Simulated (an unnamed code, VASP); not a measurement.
# Al3GaN4: VASP beside the unnamed code

INCAR

```
ALGO = Normal
EDIFF = 1E-6
EDIFFG = -0.04
ENCUT = 600
GGA = PE
IBRION = 2
ISIF = 3
ISMEAR = 0
LASPH = True
LCHARG = False
LREAL = False
LWAVE = False
NELM = 100
NSW = 90
PREC = Accurate
SIGMA = 0.1
```

Contents of KPOINTS:

```
k-points
0
Gamma
  6 6 2
```

The input POSCAR:

```
Al3GaN4
1.0
    3.3522266300      0.0000000000      0.0000000000
    0.0000000000      3.3522266300      0.0000000000
    0.0000000000      0.0000000000      9.4815287300
Al Ga N
3 1 4
Direct
    0.0000000000      0.0000000000      0.0000000000
    0.5000000000      0.5000000000      0.2500000000
    0.5000000000      0.5000000000      0.7500000000
    0.0000000000      0.0000000000      0.5000000000
    0.0000000000      0.0000000000      0.7500000000
    0.5000000000      0.5000000000      0.0000000000
    0.0000000000      0.0000000000      0.2500000000
    0.5000000000      0.5000000000      0.5000000000
```

Input for the unnamed code:

```yaml
crystal:
  lattice:
    - [3.35222663, 0.0, 0.0]
    - [0.0, 3.35222663, 0.0]
    - [0.0, 0.0, 9.48152873]
  atoms:
    - { symbol: Al, position: [0.0, 0.0, 0.0] }
    - { symbol: Al, position: [0.5, 0.5, 0.25] }
    - { symbol: Al, position: [0.5, 0.5, 0.75] }
    - { symbol: Ga, position: [0.0, 0.0, 0.5] }
    - { symbol: "N", position: [0.0, 0.0, 0.75] }
    - { symbol: "N", position: [0.5, 0.5, 0.0] }
    - { symbol: "N", position: [0.0, 0.0, 0.25] }
    - { symbol: "N", position: [0.5, 0.5, 0.5] }
basis:
  ecutwfc: 420
kpoints:
  mp_grid: { grid: [6, 6, 2] }
hamiltonian:
  xc: pbe
scf:
  occupations: { method: gaussian, width: 0.1 }
  lower_state_search: "off"
output:
  forces: true
  stress: true
  eigenvalues: true
relax:
  adjacent_minimum: "off"
  f_tol: 0.04
  max_steps: 70
  cell: { stress_tol: 0.4 }
```

Alike in both runs: task relaxation of cell and atoms; functional PBE; k mesh 6 × 6 × 2; occupations gaussian, width 0.1 eV; no spin polarisation.

|  | VASP | unnamed code |
| --- | --- | --- |
| version | VASP 6.6.1 | unnamed code |
| potentials or method | VASP PAW PBE potentials, release 64 (Al, Ga_d, N), cutoff 600 eV | scalar-relativistic, plane waves, PAW |
| valence electrons in the cell | 42 | 42 |

VASP gave:

```
gap on the k mesh at the Fermi level, each at its own relaxed structure (eV) : 2.31
relaxed volume (Å³/atom)                                                     : 8.78
relaxed cell length with the largest relative difference (Å)                 : 2.916
```

Problem. Estimate the unnamed code's values.

Solution. gap on the k mesh at the Fermi level, each at its own relaxed structure (eV): 2.33; relaxed volume (Å³/atom): 8.77; relaxed cell length with the largest relative difference (Å): 2.915.

Noted on VASP's run: the volume moved by over 15 %.

How long it took:

- unnamed code: 71 s of wall time on 1 thread of an Intel Xeon at 2.5 GHz (Skylake/Cascade Lake), started by `dft run input.yaml --threads 1 --pin off --max-ram 2560MiB --backend cpu --events-out ev --progress --plain --runs-dir out`.

Each run was timed once on a shared host, so it is rough. The unnamed code's time covers its whole relaxation, of 10 steps. The unnamed code was a development build. These times show the scale of the cost.
